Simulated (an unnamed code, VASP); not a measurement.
# Be3Te in VASP and in the unnamed code

```
Be Te
1.0
     3.84445    0.00000    0.00000
     0.00000    3.84445    0.00000
     0.00000    0.00000    3.84445
Be Te
3 1
Direct
  0.00000 0.50000 0.50000
  0.50000 0.00000 0.50000
  0.50000 0.50000 0.00000
  0.00000 0.00000 0.00000
```

Change from the starting cell: species swapped into the FePt3 type (Pm-3m, No. 221).

Alike in both runs: functional PBE; k mesh 5 × 5 × 5; occupations gaussian, width 0.2 eV; no spin polarisation.

The unnamed code relaxed the structure, and its values are those at the end. VASP's run is a single point on that final structure, the one shown.

|  | VASP | unnamed code |
| --- | --- | --- |
| version | VASP 6.6.1 | unnamed code |
| potentials or method | VASP PAW PBE potentials, release 64 (Be, Te), cutoff 600 eV | scalar-relativistic, plane waves, PAW |
| valence electrons in the cell | 12 | 22 |

|  | VASP | unnamed code | unnamed code less VASP |
| --- | --- | --- | --- |
| gap on the k mesh at the Fermi level (eV) | none | none | - |
| pressure (GPa) | -0.7 | -0.8 | -0.07 |

A gap of «none» marks a metal or a gap that the smearing closes. VASP's potentials hold 12 valence electrons a cell and the unnamed code's 22, so a difference there can come from the potentials and not from the codes.

Spin-orbit coupling is off throughout.

Time and hardware:

|  | VASP | unnamed code |
| --- | --- | --- |
| wall time | not given | 2 s |
| run on | 1 core | 1 thread |
| processor | Intel Xeon Platinum 8488C (Sapphire Rapids) | Arm Neoverse V2 |
| launch command | `mpirun -np 1 vasp_std > vasp.out` | `dft run input.yaml --threads 1 --pin off --max-ram 2560MiB --backend cpu --events-out ev --progress --plain --runs-dir out` |

Each run was timed once on a shared host, so it is rough. The unnamed code's time covers its whole relaxation, of 3 steps. The unnamed code was a development build.
